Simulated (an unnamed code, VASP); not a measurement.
Two plane-wave programs on Cu

```
Cu
1.0
    -1.89348    1.89348    2.46448
     1.89348   -1.89348    2.46448
     1.89348    1.89348   -2.46448
Cu
3
Cartesian
  0.0000 1.8935 1.2322
  1.8935 0.0000 1.2322
  0.0000 0.0000 2.4645
```

Alike in both runs: task relaxation of cell and atoms; functional PBE; k mesh 6 × 6 × 6; occupations gaussian, width 0.1 eV; no spin polarisation.

|  | VASP | unnamed code |
| --- | --- | --- |
| version | VASP 6.6.1 | unnamed code |
| potentials or method | VASP PAW PBE potentials, release 64 (Cu), cutoff 600 eV | scalar-relativistic, plane waves, PAW |
| valence electrons in the cell | 33 | 57 |

The unnamed code gave:

* gap on the k mesh at the Fermi level, each at its own relaxed structure (eV): none
* relaxed volume (Å³/atom): 14.37
* relaxed cell length with the largest relative difference (Å): 3.874

**Question.** What did VASP give for the same quantities?

**Answer.** gap on the k mesh at the Fermi level, each at its own relaxed structure (eV): none; relaxed volume (Å³/atom): 14.43; relaxed cell length with the largest relative difference (Å): 3.877.

A gap of «none» marks a metal or a gap that the smearing closes. VASP's potentials hold 33 valence electrons a cell and the unnamed code's 57, so a difference there can come from the potentials and not from the codes.

The k mesh is coarse, so the values compare programs but aren't converged. Noted on VASP's run: the volume moved by over 15 %.

Cost of the runs:

|  | VASP | unnamed code |
| --- | --- | --- |
| wall time | not given | 16 s |
| run on | 1 core | 1 thread |
| processor | Intel Xeon 6975P-C (Granite Rapids) | Arm Neoverse V2 |
| launch command | `mpirun -np 1 vasp_std > vasp.out` | `dft run input.yaml --threads 1 --pin off --max-ram 2560MiB --backend cpu --events-out ev --progress --plain --runs-dir out` |

Each time is that of a single run on a host shared with other jobs, which can slow it. The unnamed code's time covers its whole relaxation, of 8 steps. The unnamed code was a development build. These times show the scale of the cost.
